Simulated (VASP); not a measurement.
Write the native input for VASP 6.6.1 that does the following.

- Task: relaxation of cell and atoms
- Functional: PBE
- Potentials or basis: VASP PAW PBE potentials, release 64 (Zr_sv, Ta_pv, N)
- Cutoff: 600 eV
- k mesh: 3 × 3 × 3
- Occupations: gaussian, width 0.15 eV
- Spin: no spin polarisation
- Dipole correction: no
- Further INCAR settings: ALGO = Normal; EDIFF = 1e-07; IBRION = 2; EDIFFG = -0.08; NSW = 36; ISIF = 3

The structure of ZrTa2N4 lies in POSCAR:

```
ZrTa2N4
1.0
   -2.9999426000      2.9999426000      2.4264244200
    2.9999426000     -2.9999426000      2.4264244200
    2.9999426000      2.9999426000     -2.4264244200
Zr Ta N
1 2 4
Direct
    0.0000000000      0.0000000000      0.0000000000
    0.2500000000      0.7500000000      0.5000000000
    0.7500000000      0.2500000000      0.5000000000
    0.3029921100      0.6970078900      0.0000000000
    0.6970078900      0.3029921100      0.0000000000
    0.6970078900      0.6970078900      0.3940157900
    0.3029921100      0.3029921100      0.6059842100
```

The cell was generated, and may not be a known phase.

One way to write it, as run:

INCAR

```
  PREC = Accurate
  ENCUT = 600
  EDIFF = 1E-7
  ISMEAR = 0
  SIGMA = 0.15
  LREAL = F
  LASPH = T
  NELM = 120
  ALGO = Normal
  ISIF = 3
  LWAVE = F
  LCHARG = F
  GGA = PE
  IBRION = 2
  NSW = 36
  EDIFFG = -0.08
  GGA_COMPAT = F
  NELMIN = 4
```

KPOINTS

```
Automatic mesh
0
Gamma
  3 3 3
```

Potentials or basis: VASP PAW PBE potentials, release 64 (Zr_sv, Ta_pv, N).

The run is started by

```bash
$ cat potpaw_PBE.64/Zr_sv/POTCAR potpaw_PBE.64/Ta_pv/POTCAR potpaw_PBE.64/N/POTCAR > POTCAR
$ mpirun -np 1 vasp_std > vasp.out
```

Results of the run:

```
Relaxed volume                        : 11.58 Å³/atom
Relaxed cell                          : a = 4.723 Å, b = 4.723 Å, c = 4.723 Å, α = 109.07°, β = 109.07°, γ = 110.27°
Space group after relaxing (to 0.1 Å) : I4/mmm (No. 139)
Energy gained by relaxing             : 662.6 meV/atom
Ionic steps                           : 10
Pressure after relaxing               : -0.2 GPa
Largest force after relaxing          : 0.016 eV/Å
Band gap on the k mesh                : zero (bands 27 and 28 overlap by 0.33 eV)
```

Caveat: the k points lie up to 0.54 Å⁻¹ apart in the final cell; spin-orbit coupling is left out, which moves the levels of the heavy elements.

Wall time 4.7 min on 1 thread of Intel Xeon 8481C (shared host), peak memory 0.26 GiB.
